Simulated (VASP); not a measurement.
# Ba2ZnP2 (Ibam) in VASP: single point with r2SCAN

Aim: the single point of Ba2ZnP2 with r2SCAN.

Everything below comes from runs of VASP 6.6.1. Logs are shortened: lines on timing, memory, paths and dates and some standing lists are left out, and cuts for length are marked.

### Step 1. The cell of the first run

Symmetry: Ibam, No. 72, orthorhombic system. Conventional cell: a = 6.698 Å, b = 12.996 Å, c = 6.330 Å, α = 90.00°, β = 90.00°, γ = 90.00°. Ba (site symmetry m) has 2 Zn at 3.18 Å and 6 P at 3.28 to 3.44 Å and 7 Ba at 4.07 to 4.46 Å within 4.5 Å. Zn (site symmetry 222) has 4 P at 2.49 Å and 2 Zn at 3.17 Å and 4 Ba at 3.18 Å within 3.3 Å. P (site symmetry m) has 2 Zn at 2.49 Å and 6 Ba at 3.28 to 3.44 Å within 3.5 Å.

### Step 2. Single point, r2SCAN

File POSCAR:

```
Ba2ZnP2
1.0
    0.0000000000      0.0000000000      6.3303510000
    6.6981760000      0.0000000000      0.0000000000
    3.3490880000      6.4979050000     -3.1651760000
Ba Zn P
4 2 4
Direct
    0.3597000000      0.8314800000      0.7194000000
    0.6403000000      0.1685200000      0.2806000000
    0.1403000000      0.5508800000      0.2806000000
    0.8597000000      0.4491200000      0.7194000000
    0.2500000000      0.0000000000      0.0000000000
    0.7500000000      0.0000000000      0.0000000000
    0.1064900000      0.0935900000      0.2129800000
    0.8935100000      0.9064100000      0.7870200000
    0.3935100000      0.3065700000      0.7870200000
    0.6064900000      0.6934300000      0.2129800000
```

File INCAR.step1:

```
SYSTEM = Ba2ZnP2
PREC     = Accurate       ! precision mode
ENCUT    = 520            ! plane-wave cutoff, eV
ISMEAR   = -5             ! smearing method
SIGMA    = 0.1            ! smearing width, eV
LREAL    = .False.        ! projectors in reciprocal space
LASPH    = .True.         ! aspherical terms in the spheres
NELM     = 80             ! most SCF steps
NBANDS   = 53             ! bands
GGA      = PE             ! functional
ALGO     = Normal         ! electronic algorithm
EDIFF    = 1E-4           ! SCF threshold, eV
LWAVE    = .True.         ! write WAVECAR
LCHARG   = .False.        ! write CHGCAR
```

File INCAR.step2:

```
SYSTEM = Ba2ZnP2
PREC     = Accurate       ! precision mode
ENCUT    = 520            ! plane-wave cutoff, eV
EDIFF    = 1E-6           ! SCF threshold, eV
ISMEAR   = -5             ! smearing method
SIGMA    = 0.1            ! smearing width, eV
LREAL    = .False.        ! projectors in reciprocal space
LASPH    = .True.         ! aspherical terms in the spheres
NELM     = 80             ! most SCF steps
ALGO     = Normal         ! electronic algorithm
ISIF     = 2              ! what is computed and relaxed
LWAVE    = .False.        ! write WAVECAR
LCHARG   = .True.         ! write CHGCAR
METAGGA  = R2SCAN         ! meta-GGA
LMIXTAU  = .True.       
LELF     = .True.         ! ELF
LVHAR    = .True.       
NBANDS   = 53             ! bands
ISTART   = 1
```

File KPOINTS:

```
regular mesh
0
Gamma
  5 5 5
  0 0 0
```

Potentials or basis: VASP PAW PBE potentials, release 64 (Ba_sv, Zn, P).

Launch:

```
cat potpaw_PBE.64/Ba_sv/POTCAR potpaw_PBE.64/Zn/POTCAR potpaw_PBE.64/P/POTCAR > POTCAR
cp INCAR.step1 INCAR
mpirun -np 1 vasp_std > vasp.out
cp INCAR.step2 INCAR
mpirun -np 1 vasp_std > vasp.out
```

OUTCAR:

```text
SYSTEM = Ba2ZnP2
   PREC = Accurate
   ENCUT = 520
   EDIFF = 1E-6
   ISMEAR = -5
   LREAL = .False.
   LASPH = .True.
   NELM = 80
   ISIF = 2
   METAGGA = R2SCAN
   ISTART = 1

 ion  position               nearest neighbor table
   1  0.360  0.831  0.719-   6 3.18   5 3.18   8 3.28   8 3.28  10 3.29   7 3.29   9 3.32   9 3.44
                             4 4.07   4 4.07   2 4.33   2 4.33   3 4.40   3 4.40   2 4.46
   2  0.640  0.169  0.281-   5 3.18   6 3.18   7 3.28   7 3.28   9 3.29   8 3.29  10 3.32  10 3.44
                             3 4.07   3 4.07   1 4.33   1 4.33   4 4.40   4 4.40   1 4.46
   3  0.140  0.551  0.281-   6 3.18   5 3.18  10 3.28  10 3.28   8 3.29   9 3.29   7 3.32   7 3.44
                             2 4.07   2 4.07   4 4.33   4 4.33   1 4.40   1 4.40   4 4.46
   4  0.860  0.449  0.719-   5 3.18   6 3.18   9 3.28   9 3.28   7 3.29  10 3.29   8 3.32   8 3.44
                             1 4.07   1 4.07   3 4.33   3 4.33   2 4.40   2 4.40   3 4.46
   5  0.250  0.000  0.000-   8 2.49  10 2.49   9 2.49   7 2.49   2 3.18   4 3.18   3 3.18   1 3.18

   6  0.750  0.000  0.000-   7 2.49   9 2.49   8 2.49  10 2.49   1 3.18   3 3.18   2 3.18   4 3.18

   7  0.106  0.094  0.213-   6 2.49   5 2.49   2 3.28   2 3.28   4 3.29   1 3.29   3 3.32   3 3.44

   8  0.894  0.906  0.787-   5 2.49   6 2.49   1 3.28   1 3.28   3 3.29   2 3.29   4 3.32   4 3.44

   9  0.394  0.307  0.787-   6 2.49   5 2.49   4 3.28   4 3.28   2 3.29   3 3.29   1 3.32   1 3.44

  10  0.606  0.693  0.213-   5 2.49   6 2.49   3 3.28   3 3.28   1 3.29   4 3.29   2 3.32   2 3.44

  LATTYP: Found a body centered orthorhombic cell.
 ALAT       =     6.3303510000
 B/A-ratio  =     1.0581049929
 C/A-ratio  =     2.0529367171

  Lattice vectors:

 A1 = (   3.3490880000,  -6.4979050000,   3.1651760000)
 A2 = (  -3.3490880000,  -6.4979050000,  -3.1651750000)
 A3 = (   3.3490880000,   6.4979050000,  -3.1651760000)

Analysis of symmetry for initial positions (statically):
=====================================================================
 Subroutine PRICEL returns:
 Original cell was already a primitive cell.

 Routine SETGRP: Setting up the symmetry group for a
 body centered orthorhombic supercell.

 Subroutine GETGRP returns: Found  8 space group operations
 (whereof  4 operations were pure point group operations)
 out of a pool of  8 trial point group operations.

The static configuration has the point symmetry C_2h.
 The point group associated with its full space group is D_2h.

Analysis of symmetry for dynamics (positions and initial velocities):
=====================================================================
 Subroutine PRICEL returns:
 Original cell was already a primitive cell.

 Routine SETGRP: Setting up the symmetry group for a
 body centered orthorhombic supercell.

 Subroutine GETGRP returns: Found  8 space group operations
 (whereof  4 operations were pure point group operations)
 out of a pool of  8 trial point group operations.

The dynamic configuration has the point symmetry C_2h.
 The point group associated with its full space group is D_2h.

 Subroutine INISYM returns: Found  8 space group operations
 (whereof  4 operations are pure point group operations),
 and found     1 'primitive' translations

----------------------------------------------------------------------------------------

                                     Primitive cell

  volume of cell :     275.5229

  direct lattice vectors                    reciprocal lattice vectors
     0.000000000  0.000000000  6.330351000     0.000000000  0.076947890  0.157969124
     6.698176000  0.000000000  0.000000000     0.149294375 -0.076947878  0.000000000
     3.349088000  6.497905000 -3.165176000     0.000000000  0.153895756  0.000000000

  length of vectors
     6.330351000  6.698176000  7.966021525     0.175713465  0.167957692  0.153895756

  position of ions in fractional coordinates (direct lattice)
     0.359700000  0.831480000  0.719400000
     0.640300000  0.168520000  0.280600000
     0.140300000  0.550880000  0.280600000
     0.859700000  0.449120000  0.719400000
     0.250000000  0.000000000  0.000000000
     0.750000000  0.000000000  0.000000000
     0.106490000  0.093590000  0.212980000
     0.893510000  0.906410000  0.787020000
     0.393510000  0.306570000  0.787020000
     0.606490000  0.693430000  0.212980000

  ion indices of the primitive-cell ions
   primitive index   ion index
                 1           1
                 2           2
                 3           3
                 4           4
                 5           5
                 6           6
                 7           7
                 8           8
                 9           9
                10          10

----------------------------------------------------------------------------------------

 KPOINTS: regular mesh

Automatic generation of k-mesh.
 Grid dimensions read from file:
 generate k-points for:    5    5    5

 Generating k-lattice:

  Cartesian coordinates                     Fractional coordinates (reciprocal lattice)
     0.000000000  0.015389578  0.031593825     0.200000000  0.000000000 -0.000000000
     0.029858875 -0.015389576  0.000000000     0.000000000  0.200000000  0.000000000
     0.000000000  0.030779151  0.000000000     0.000000000  0.000000000  0.200000000

  Length of vectors
     0.035142693  0.033591538  0.030779151

  Shift w.r.t. Gamma in fractional coordinates (k-lattice)
     0.000000000  0.000000000  0.000000000

 TETIRR: Found    307 inequivalent tetrahedra from      750

 Subroutine IBZKPT returns following result:
 ===========================================

 Found     27 irreducible k-points:

 Following reciprocal coordinates:
            Coordinates               Weight
  0.000000  0.000000  0.000000      1.000000
  0.200000  0.000000  0.000000      4.000000
  0.400000  0.000000 -0.000000      4.000000
  0.000000  0.200000  0.000000      4.000000
  0.200000  0.200000  0.000000      4.000000
  0.400000  0.200000  0.000000      8.000000
[... 16 lines left out ...]
  0.200000 -0.200000  0.200000      8.000000
  0.400000 -0.200000  0.200000      4.000000
 [... further k-points ...]
   k-points           NKPTS =     27   k-points in BZ     NKDIM =     27   number of bands    NBANDS=     53
   number of dos      NEDOS =    301   number of ions     NIONS =     10
   total plane-waves  NPLWV = 144000
   dimension x,y,z NGX =    48 NGY =   50 NGZ =   60
   dimension x,y,z NGXF=    96 NGYF=  100 NGZF=  120
   ions per type =               4   2   4
   NGX,Y,Z   is equivalent  to a cutoff of  12.61, 12.41, 12.52 a.u.
   NGXF,Y,Z  is equivalent  to a cutoff of  25.21, 24.82, 25.04 a.u.
 SYSTEM =  Ba2ZnP2
   PREC   = accura    normal or accurate (medium, high low for compatibility)
   ISTART =      1    job   : 0-new  1-cont  2-samecut
   ICHARG =      0    charge: 1-file 2-atom 10-const
   ISPIN  =      1    spin polarized calculation?
   LNONCOLLINEAR =      F non collinear calculations
   LSORBIT =      F    spin-orbit coupling
   LASPH  =      T    aspherical Exc in radial PAW
   ENCUT  =  520.0 eV  38.22 Ry    6.18 a.u.  11.77 12.45 14.81*2*pi/ulx,y,z
   NELM   =     80;   NELMIN=  2; NELMDL=  0     # of ELM steps
   EDIFF  = 0.1E-05   stopping-criterion for ELM
   LREAL  =      F    real-space projection
   EDIFFG = 0.1E-04   stopping-criterion for IOM
   NSW    =      0    number of steps for IOM
   IBRION =     -1    ionic relax: 0-MD 1-quasi-New 2-CG
   NFREE  =      0    steps in history (QN), initial steepest desc. (CG)
   ISIF   =      2    stress and relaxation
   ISYM   =      2    0-nonsym 1-usesym 2-fastsym
   POTIM  = 0.5000    time-step for ionic-motion
   TEBEG  =    0.0;   TEEND  =   0.0 temperature during run
   PSTRESS=    0.0 pullay stress
   NELECT =      84.0000    total number of electrons
   NUPDOWN=      -1.0000    fix difference up-down
   EMIN   =  10.00;   EMAX   =-10.00  energy-range for DOS
   EFERMI =   0.00;   METHOD = LEGACY
   ISMEAR =    -5;   SIGMA  =   0.10  broadening in eV -4-tet -1-fermi 0-gaus
   EFERMI_NEDOS =   21; number of points for ismear=-14 and -15
   IALGO  =     38    algorithm
   IMIX   =      4    mixing-type and parameters
     AMIX     =   0.40;   BMIX     =  1.00
     AMIX_MAG =   1.60;   BMIX_MAG =  1.00
  volume/ion in A,a.u.               =      27.55       185.93
  Fermi-wavevector in a.u.,A,eV,Ry     =   1.101832  2.082160 16.517930  1.214034
  Thomas-Fermi vector in A             =   2.238265
   LORBIT       =      0    0 simple, 1 ext, 2 COOP (PROOUT), +10 PAW based schemes
   METAGGA = R2SCAN    functional components
   LHFCALC =     F    Hartree Fock is set to
   AEXX    =    0.0000 exact exchange contribution
   IVDW    =     0    specifies the selected vdW correction
   LEPSILON=     F    determine dielectric tensor
   LRPA    =     F    only Hartree local field effects (RPA)
 non-spin polarized calculation
 Fermi weights with tetrahedron method with Bloechl corrections
  energy-cutoff  :      520.00
  volume of cell :      275.52
 maximum number of plane-waves:      7440
   NGX = 23   NGY = 25   NGZ = 29

 number of electron      83.9999994 magnetization

 Free energy of the ion-electron system (eV)
  ---------------------------------------------------
  ext. energy  EPLUGINS =         0.00000000
  ---------------------------------------------------
  free energy    TOTEN  =      -169.99664393 eV

  energy without entropy =     -169.99664393  energy(sigma->0) =     -169.99664393

 E-fermi :   3.1811     XC(G=0):  -9.7508

 val. band max:        3.1671807072   @ k =   0.0000   0.4000   0.2000
 cond. band min:       4.0142170589   @ k =   0.0000   0.0000   0.4000
 fundamental gap:      0.8470363517
 Fermi energy:         3.1811031746

 k-point     1 :       0.0000    0.0000    0.0000
  band No.  band energies     occupation
      1     -25.2647      2.00000
      2     -25.2056      2.00000
      3     -25.1879      2.00000
      4     -25.1819      2.00000
      5     -10.4143      2.00000
      6     -10.4131      2.00000
[... 45 lines left out ...]
     52       7.1651      0.00000
     53       7.2882      0.00000
[... 1286 lines left out ...]
     52       7.3971      0.00000
     53       7.7788      0.00000

 [... further k-points ...]

------------------------ aborting loop because EDIFF is reached ----------------------------------------

  FORCE on cell =-STRESS in cart. coord.  units (eV):
  Direction    XX          YY          ZZ          XY          YZ          ZX
  --------------------------------------------------------------------------------------
  -------------------------------------------------------------------------------------
  Total        4.2975009      4.7813674      4.0328203      0.0000000     -0.0000004      0.0000000
  in kB       24.9901495     27.8038535     23.4510207      0.0000000     -0.0000021      0.0000000
  external PRESSURE =      25.4150079 kB  Pullay stress =       0.0000000 kB

 VOLUME and BASIS-vectors are now :
 -----------------------------------------------------------------------------
  energy-cutoff  :      520.00
  volume of cell :      275.52
      direct lattice vectors                 reciprocal lattice vectors
     0.000000000  0.000000000  6.330351000     0.000000000  0.076947890  0.157969124
     6.698176000  0.000000000  0.000000000     0.149294375 -0.076947878  0.000000000
     3.349088000  6.497905000 -3.165176000     0.000000000  0.153895756  0.000000000

 POSITION                                       TOTAL-FORCE (eV/Angst)
 -----------------------------------------------------------------------------------
      7.97873      4.67459     -0.00000        -0.067084     -0.049968      0.000000
      2.06853      1.82331      3.16518         0.067084      0.049968     -0.000000
      4.62965      1.82331     -0.00000        -0.067084      0.049968     -0.000000
      5.41762      4.67459      3.16518         0.067084     -0.049968      0.000000
      0.00000      0.00000      1.58259         0.000000     -0.000000      0.000000
      0.00000      0.00000      4.74776         0.000000      0.000000      0.000000
      1.34017      1.38392     -0.00000        -0.108109     -0.103115      0.000000
      8.70709      5.11398      3.16518         0.108109      0.103115     -0.000000
      4.68926      5.11398     -0.00000        -0.108109      0.103115     -0.000000
      5.35800      1.38392      3.16518         0.108109     -0.103115      0.000000
 -----------------------------------------------------------------------------------
    total drift:                               -0.000000     -0.000000      0.000000

  FREE ENERGIE OF THE ION-ELECTRON SYSTEM (eV)
  ---------------------------------------------------
  free  energy   TOTEN  =      -169.9966439275 eV

  energy  without entropy=     -169.9966439275  energy(sigma->0) =     -169.99664393
```

Run time: 51 min. Hardware: 1 thread of Intel Xeon 8259CL, shared host; peak memory 0.63 GiB.

Results:

| Item | Value |
| --- | --- |
| Free energy | -169.9966 eV |
| Pressure | 2.5 GPa |
| Largest force | 0.149 eV/Å |
| Band gap on the k mesh | 0.85 eV (least direct gap 0.99 eV) |

Forces on the atoms (eV/Å):
```
Ba  -0.067 -0.050  0.000
Ba   0.067  0.050  0.000
Ba  -0.067  0.050  0.000
Ba   0.067 -0.050  0.000
Zn   0.000  0.000  0.000
Zn   0.000  0.000  0.000
P   -0.108 -0.103  0.000
P    0.108  0.103  0.000
P   -0.108  0.103  0.000
P    0.108 -0.103  0.000
```

Levels at points of the mesh, in eV from the valence-band top:
```tsv
k point	band 40	band 41	band 42	band 43	band 44	band 45
(0.00, 0.00, 0.00)	-0.18	-0.11	-0.08	1.26	1.88	2.09
```

Caveat: the PAW data sets were made with another functional, which shifts forces and pressure a little; spin-orbit coupling is left out, which moves the levels of the heavy elements.
